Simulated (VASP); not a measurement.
# Al16HC in VASP: notebook

Al16HC is run at these levels: PBE+D3(BJ); tasks: single point.

Everything below comes from runs of VASP 6.6.1. Logs are shortened: lines on timing, memory, paths and dates and some standing lists are left out, and cuts for length are marked.

**1. The cell of the first run**

The cell holds a slab with vacuum, 18 atoms: a = 5.728 Å, b = 5.728 Å, c = 18.075 Å, α = 90.00°, β = 90.00°, γ = 90.00°.

**2. Single point, PBE+D3(BJ)**

INCAR reads:

```
SYSTEM = Al16HC
ALGO = Normal
EDIFF = 1E-6
ENCUT = 520
GGA = PE
ISIF = 2
ISMEAR = -1
IVDW = 12
LASPH = .TRUE.
LCHARG = .FALSE.
LREAL = Auto
LWAVE = .FALSE.
NBANDS = 42
NELM = 60
PREC = Accurate
SIGMA = 0.15
```

KPOINTS reads:

```
k-points
0
G
  4 4 1
  0 0 0
```

POSCAR reads:

```
Al16HC
1.0
    5.7275650000      0.0000000000      0.0000000000
    0.0000000000      5.7275650000      0.0000000000
    0.0000000000      0.0000000000     18.0750000000
Al C H
16 1 1
Direct
    0.2499999564      0.2499999564      0.0553250346
    0.7500000436      0.2499999564      0.0553250346
    0.2499999564      0.7500000436      0.0553250346
    0.7500000436      0.7500000436      0.0553250346
   -0.0016130764      0.0000651237      0.1662615214
    0.5018424060     -0.0016939136      0.1666921162
   -0.0010484386      0.5001095579      0.1679882711
    0.5002735019      0.5002670419      0.1665331674
    0.2515241643      0.2467458684      0.2701107607
    0.7503235668      0.2449227551      0.2744485201
    0.2519866645      0.7489543986      0.2734574827
    0.7499335232      0.7477119858      0.2774886860
    0.0058965721     -0.0032148042      0.3868494053
    0.4871099673      0.0099731736      0.3916307054
    0.0197340406      0.4741081070      0.3940840941
    0.4932450352      0.4924312513      0.3866434855
    0.7445575912      0.7509278376      0.3980375104
    0.8629160909      0.5872500792      0.4660294882
```

Potentials or basis: VASP PAW PBE potentials, release 64 (Al, C, H).

On the command line:

```bash
$ cat potpaw_PBE.64/Al/POTCAR potpaw_PBE.64/C/POTCAR potpaw_PBE.64/H/POTCAR > POTCAR
$ mpirun -np 1 vasp_std > vasp.out
```

OUTCAR:

```text
SYSTEM = Al16HC
   EDIFF = 1E-6
   ENCUT = 520
   GGA = PE
   ISIF = 2
   ISMEAR = -1
   IVDW = 12
   LASPH = .TRUE.
   LREAL = Auto
   NELM = 60
   PREC = Accurate
 IVDW          = 12

 ion  position               nearest neighbor table
   1  0.250  0.250  0.055-   5 2.85   8 2.85   2 2.86   3 2.86   2 2.86   3 2.86   6 2.87   7 2.88

   2  0.750  0.250  0.055-   5 2.84   8 2.85   6 2.85   4 2.86   1 2.86   4 2.86   1 2.86   7 2.87

   3  0.250  0.750  0.055-   8 2.85   5 2.85   6 2.86   4 2.86   1 2.86   4 2.86   1 2.86   7 2.87

   4  0.750  0.750  0.055-   6 2.85   5 2.85   8 2.85   3 2.86   2 2.86   2 2.86   3 2.86   7 2.87

   5  0.998  0.000  0.166-   9 2.76  10 2.79  11 2.82   6 2.84   2 2.84   4 2.85   1 2.85   3 2.85
                            12 2.86   7 2.86   7 2.86   6 2.88
   6  0.502  0.998  0.167-   9 2.75  11 2.79  10 2.80   5 2.84  12 2.84   4 2.85   8 2.85   2 2.85
                             3 2.86   1 2.87   8 2.88   5 2.88
   7  0.999  0.500  0.168-   9 2.76  11 2.79  10 2.80  12 2.82   8 2.86   5 2.86   5 2.86   4 2.87
                             2 2.87   8 2.87   3 2.87   1 2.88
   8  0.500  0.500  0.167-   9 2.76  11 2.79  10 2.83  12 2.84   4 2.85   6 2.85   2 2.85   3 2.85
                             1 2.85   7 2.86   7 2.87   6 2.88
   9  0.252  0.247  0.270-   6 2.75   7 2.76   5 2.76   8 2.76  11 2.85  10 2.86  10 2.87  11 2.88
                            16 2.89  15 2.91  13 2.91  14 2.91
  10  0.750  0.245  0.274-   5 2.79   6 2.80   7 2.80   8 2.83  12 2.85   9 2.86   9 2.87  16 2.88
                            13 2.88  12 2.88  14 2.93  15 2.96
  11  0.252  0.749  0.273-   7 2.79   8 2.79   6 2.79   5 2.82   9 2.85  12 2.85  13 2.86  16 2.87
                            12 2.88   9 2.88  14 2.93  15 3.00
  12  0.750  0.748  0.277-  17 2.18   7 2.82   8 2.84   6 2.84  13 2.84  10 2.85  11 2.85   5 2.86
                            16 2.86  11 2.88  10 2.88  14 2.96  15 3.05
  13  0.006  0.997  0.387-  17 2.07  15 2.74  14 2.76  12 2.84  11 2.86  10 2.88   9 2.91  14 2.97
                            15 3.00
  14  0.487  0.010  0.392-  17 2.10  13 2.76  16 2.77   9 2.91  10 2.93  11 2.93  12 2.96  16 2.97
                            13 2.97
  15  0.020  0.474  0.394-  18 1.71  17 2.24  16 2.72  13 2.74   9 2.91  10 2.96  13 3.00  11 3.00
                            16 3.02  12 3.05
  16  0.493  0.492  0.387-  17 2.08  15 2.72  14 2.77  12 2.86  11 2.87  10 2.88   9 2.89  14 2.97
                            15 3.02
  17  0.745  0.751  0.398-  13 2.07  16 2.08  14 2.10  12 2.18  15 2.24
  18  0.863  0.587  0.466-  15 1.71

  LATTYP: Found a simple tetragonal cell.
 ALAT       =     5.7275650000
 C/A-ratio  =     3.1557913354

  Lattice vectors:

 A1 = (   5.7275650000,   0.0000000000,   0.0000000000)
 A2 = (   0.0000000000,   5.7275650000,   0.0000000000)
 A3 = (   0.0000000000,   0.0000000000,  18.0750000000)

Analysis of symmetry for initial positions (statically):
=====================================================================
 Subroutine PRICEL returns:
 Original cell was already a primitive cell.

 Routine SETGRP: Setting up the symmetry group for a
 simple tetragonal supercell.

 Subroutine GETGRP returns: Found  1 space group operations
 (whereof  1 operations were pure point group operations)
 out of a pool of 16 trial point group operations.

The static configuration has the point symmetry C_1 .

Analysis of symmetry for dynamics (positions and initial velocities):
=====================================================================
 Subroutine PRICEL returns:
 Original cell was already a primitive cell.

 Routine SETGRP: Setting up the symmetry group for a
 simple tetragonal supercell.

 Subroutine GETGRP returns: Found  1 space group operations
 (whereof  1 operations were pure point group operations)
 out of a pool of 16 trial point group operations.

The dynamic configuration has the point symmetry C_1 .

 Subroutine INISYM returns: Found  1 space group operations
 (whereof  1 operations are pure point group operations),
 and found     1 'primitive' translations

----------------------------------------------------------------------------------------

                                     Primitive cell

  volume of cell :     592.9504

  direct lattice vectors                    reciprocal lattice vectors
     5.727565000  0.000000000  0.000000000     0.174594265  0.000000000  0.000000000
     0.000000000  5.727565000  0.000000000     0.000000000  0.174594265  0.000000000
     0.000000000  0.000000000 18.075000000     0.000000000  0.000000000  0.055325035

  length of vectors
     5.727565000  5.727565000 18.075000000     0.174594265  0.174594265  0.055325035

  position of ions in fractional coordinates (direct lattice)
     0.249999956  0.249999956  0.055325035
     0.750000044  0.249999956  0.055325035
     0.249999956  0.750000044  0.055325035
     0.750000044  0.750000044  0.055325035
     0.998386924  0.000065124  0.166261521
     0.501842406  0.998306086  0.166692116
[... 10 lines left out ...]
     0.744557591  0.750927838  0.398037510
     0.862916091  0.587250079  0.466029488

  ion indices of the primitive-cell ions
   primitive index   ion index
                 1           1
                 2           2
                 3           3
                 4           4
                 5           5
                 6           6
[... 10 lines left out ...]
                17          17
                18          18

----------------------------------------------------------------------------------------

 KPOINTS: k-points

Automatic generation of k-mesh.
 Grid dimensions read from file:
 generate k-points for:    4    4    1

 Generating k-lattice:

  Cartesian coordinates                     Fractional coordinates (reciprocal lattice)
     0.043648566  0.000000000  0.000000000     0.250000000  0.000000000  0.000000000
     0.000000000  0.043648566  0.000000000     0.000000000  0.250000000  0.000000000
     0.000000000  0.000000000  0.055325035     0.000000000  0.000000000  1.000000000

  Length of vectors
     0.043648566  0.043648566  0.055325035

  Shift w.r.t. Gamma in fractional coordinates (k-lattice)
     0.000000000  0.000000000  0.000000000

 Subroutine IBZKPT returns following result:
 ===========================================

 Found     10 irreducible k-points:

 Following reciprocal coordinates:
            Coordinates               Weight
  0.000000  0.000000  0.000000      1.000000
  0.250000  0.000000  0.000000      2.000000
  0.000000  0.250000  0.000000      2.000000
  0.500000  0.000000  0.000000      1.000000
  0.000000  0.500000  0.000000      1.000000
  0.250000  0.250000  0.000000      2.000000
 -0.250000  0.250000  0.000000      2.000000
  0.500000  0.250000  0.000000      2.000000
 -0.250000  0.500000  0.000000      2.000000
  0.500000  0.500000  0.000000      1.000000
   k-points           NKPTS =     10   k-points in BZ     NKDIM =     10   number of bands    NBANDS=     42
   number of dos      NEDOS =    301   number of ions     NIONS =     18
   total plane-waves  NPLWV = 322560
   dimension x,y,z NGX =    48 NGY =   48 NGZ =  140
   dimension x,y,z NGXF=    96 NGYF=   96 NGZF=  280
   ions per type =              16   1   1
   NGX,Y,Z   is equivalent  to a cutoff of  13.93, 13.93, 12.88 a.u.
   NGXF,Y,Z  is equivalent  to a cutoff of  27.86, 27.86, 25.75 a.u.
 SYSTEM =  Al16HC
   PREC   = accura    normal or accurate (medium, high low for compatibility)
   ISTART =      0    job   : 0-new  1-cont  2-samecut
   ICHARG =      2    charge: 1-file 2-atom 10-const
   ISPIN  =      1    spin polarized calculation?
   LNONCOLLINEAR =      F non collinear calculations
   LSORBIT =      F    spin-orbit coupling
   LASPH  =      T    aspherical Exc in radial PAW
   ENCUT  =  520.0 eV  38.22 Ry    6.18 a.u.  10.65 10.65 33.61*2*pi/ulx,y,z
   NELM   =     60;   NELMIN=  2; NELMDL= -5     # of ELM steps
   EDIFF  = 0.1E-05   stopping-criterion for ELM
   LREAL  =      T    real-space projection
   EDIFFG = 0.1E-04   stopping-criterion for IOM
   NSW    =      0    number of steps for IOM
   IBRION =     -1    ionic relax: 0-MD 1-quasi-New 2-CG
   NFREE  =      0    steps in history (QN), initial steepest desc. (CG)
   ISIF   =      2    stress and relaxation
   ISYM   =      2    0-nonsym 1-usesym 2-fastsym
   POTIM  = 0.5000    time-step for ionic-motion
   TEBEG  =    0.0;   TEEND  =   0.0 temperature during run
   PSTRESS=    0.0 pullay stress
   NELECT =      53.0000    total number of electrons
   NUPDOWN=      -1.0000    fix difference up-down
   EMIN   =  10.00;   EMAX   =-10.00  energy-range for DOS
   EFERMI =   0.00;   METHOD = LEGACY
   ISMEAR =    -1;   SIGMA  =   0.15  broadening in eV -4-tet -1-fermi 0-gaus
   EFERMI_NEDOS =   21; number of points for ismear=-14 and -15
   IALGO  =     38    algorithm
   IMIX   =      4    mixing-type and parameters
     AMIX     =   0.40;   BMIX     =  1.00
     AMIX_MAG =   1.60;   BMIX_MAG =  1.00
  volume/ion in A,a.u.               =      32.94       222.30
  Fermi-wavevector in a.u.,A,eV,Ry     =   0.731971  1.383225  7.289755  0.535782
  Thomas-Fermi vector in A             =   1.824319
   LORBIT       =      0    0 simple, 1 ext, 2 COOP (PROOUT), +10 PAW based schemes
   GGA     = PE    functional components
   LHFCALC =     F    Hartree Fock is set to
   AEXX    =    0.0000 exact exchange contribution
   IVDW    =    12    specifies the selected vdW correction
   LEPSILON=     F    determine dielectric tensor
   LRPA    =     F    only Hartree local field effects (RPA)
 non-spin polarized calculation
  energy-cutoff  :      520.00
  volume of cell :      592.95
 maximum number of plane-waves:     15993
 NGX is ok and might be reduce to    48

 number of electron      53.0000000 magnetization

 Free energy of the ion-electron system (eV)
  ---------------------------------------------------
  ext. energy  EPLUGINS =         0.00000000
  ---------------------------------------------------
  free energy    TOTEN  =       -66.61713567 eV

  energy without entropy =      -66.05779864  energy(sigma->0) =      -66.33746715

 E-fermi :   1.4033     XC(G=0):  -5.7422

 val. band max:        1.3875812816   @ k =   0.0000   0.0000   0.0000
 cond. band min:       1.4191639445   @ k =   0.5000   0.0000   0.0000
 fundamental gap:      0.0315826629
 Fermi energy:         1.4033283065

 k-point     1 :       0.0000    0.0000    0.0000
  band No.  band energies     occupation
      1     -11.1805      2.00000
      2      -9.0419      2.00000
      3      -7.2240      2.00000
      4      -5.7251      2.00000
      5      -5.4019      2.00000
      6      -5.2746      2.00000
[... 30 lines left out ...]
     37       3.6834      0.00000
     38       3.7194      0.00000

 k-point     2 :       0.2500    0.0000    0.0000
  band No.  band energies     occupation
      1     -11.1175      2.00000
      2      -8.8018      2.00000
      3      -7.2322      2.00000
      4      -6.6532      2.00000
      5      -5.8375      2.00000
      6      -5.3341      2.00000
[... 30 lines left out ...]
     37       3.8068      0.00000
     38       3.9072      0.00000
[... 285 lines left out ...]
     37       3.9638      0.00000
     38       4.1763      0.00000

 k-point    10 :       0.5000    0.5000    0.0000
  band No.  band energies     occupation
      1     -10.9565      2.00000
      2      -7.1811      2.00000
      3      -7.1568      2.00000
      4      -7.1176      2.00000
      5      -6.7948      2.00000
      6      -6.1516      2.00000
[... 30 lines left out ...]
     37       3.6693      0.00000
     38       3.8843      0.00000
 [bands above 38 left out]

------------------------ aborting loop because EDIFF is reached ----------------------------------------

 Edisp (eV)   -4.11653

 E8    (eV) :    -1.8841

  FORCE on cell =-STRESS in cart. coord.  units (eV):
  Direction    XX          YY          ZZ          XY          YZ          ZX
  --------------------------------------------------------------------------------------
  -------------------------------------------------------------------------------------
  Total      -9.83326    -9.46825    -0.08192    -0.29544     0.04919    -0.02706
  in kB     -26.56988   -25.58362    -0.22135    -0.79828     0.13291    -0.07311
  external pressure =      -17.46 kB  Pullay stress =        0.00 kB

 VOLUME and BASIS-vectors are now :
 -----------------------------------------------------------------------------
  energy-cutoff  :      520.00
  volume of cell :      592.95
      direct lattice vectors                 reciprocal lattice vectors
     5.727565000  0.000000000  0.000000000     0.174594265  0.000000000  0.000000000
     0.000000000  5.727565000  0.000000000     0.000000000  0.174594265  0.000000000
     0.000000000  0.000000000 18.075000000     0.000000000  0.000000000  0.055325035

 POSITION                                       TOTAL-FORCE (eV/Angst)
 -----------------------------------------------------------------------------------
      1.43189      1.43189      1.00000        -0.020725      0.004803     -0.094181
      4.29567      1.43189      1.00000         0.025479      0.001440      0.035499
      1.43189      4.29567      1.00000         0.006426     -0.012415      0.040266
      4.29567      4.29567      1.00000        -0.005934     -0.003555      0.003741
      5.71833      0.00037      3.00518         0.002614     -0.002088      0.006067
      2.87434      5.71786      3.01296        -0.002655      0.002269      0.003670
[... 10 lines left out ...]
      4.26450      4.30099      7.19453        -0.019275      0.010288      0.030877
      4.94241      3.36351      8.42348         0.006679     -0.000821     -0.017172
 -----------------------------------------------------------------------------------
    total drift:                               -0.003493      0.013010     -0.003814

  FREE ENERGIE OF THE ION-ELECTRON SYSTEM (eV)
  ---------------------------------------------------
  free  energy   TOTEN  =       -70.7336673503 eV

  energy  without entropy=      -70.1743303292  energy(sigma->0) =      -70.45399884
```

Wall time 7.6 min (1 thread of AMD EPYC 9R45 (Zen 5), shared host); peak memory 0.67 GiB.

What came out:

| Quantity | Value |
| --- | --- |
| Free energy | -70.7337 eV |
| Largest force | 0.097 eV/Å |
| Band gap on the k mesh | zero (an odd number of electrons rules out a gap without spin polarisation) |
| Dispersion energy per atom | -0.229 eV |

Forces in eV/Å, atoms in the order of the input:
```
Al  -0.021  0.005 -0.094
Al   0.025  0.001  0.035
Al   0.006 -0.012  0.040
Al  -0.006 -0.004  0.004
Al   0.003 -0.002  0.006
Al  -0.003  0.002  0.004
Al   0.004 -0.002 -0.001
Al   0.001 -0.001  0.003
Al   0.003  0.000 -0.004
Al   0.000  0.011  0.000
Al  -0.007 -0.002  0.004
Al   0.002 -0.003 -0.026
Al   0.006  0.009  0.002
Al  -0.010  0.010  0.004
Al   0.011 -0.013  0.008
Al  -0.003 -0.009  0.001
C   -0.019  0.010  0.031
H    0.007 -0.001 -0.017
```

Levels at points of the mesh, in eV from the Fermi level:
| k point | band 23 | band 24 | band 25 | band 26 | band 27 | band 28 | band 29 | band 30 |
| --- | --- | --- | --- | --- | --- | --- | --- | --- |
| (0.00, 0.00, 0.00) | -1.34 | -1.29 | -1.07 | -0.63 | -0.46 | -0.02 | 0.06 | 0.24 |
| (0.50, 0.00, 0.00) | -1.08 | -0.97 | -0.50 | -0.31 | 0.02 | 0.31 | 0.66 | 0.82 |
| (0.00, 0.50, 0.00) | -1.13 | -0.97 | -0.51 | -0.28 | 0.03 | 0.33 | 0.60 | 0.85 |
| (0.50, 0.50, 0.00) | -0.29 | -0.29 | -0.14 | 0.05 | 0.13 | 0.80 | 0.85 | 0.92 |

Caveat: there is no dipole correction, which matters where the two faces differ.

[end of part 1 of 3]

The gap in the log of VASP goes by the Fermi energy; the results here count the filled bands.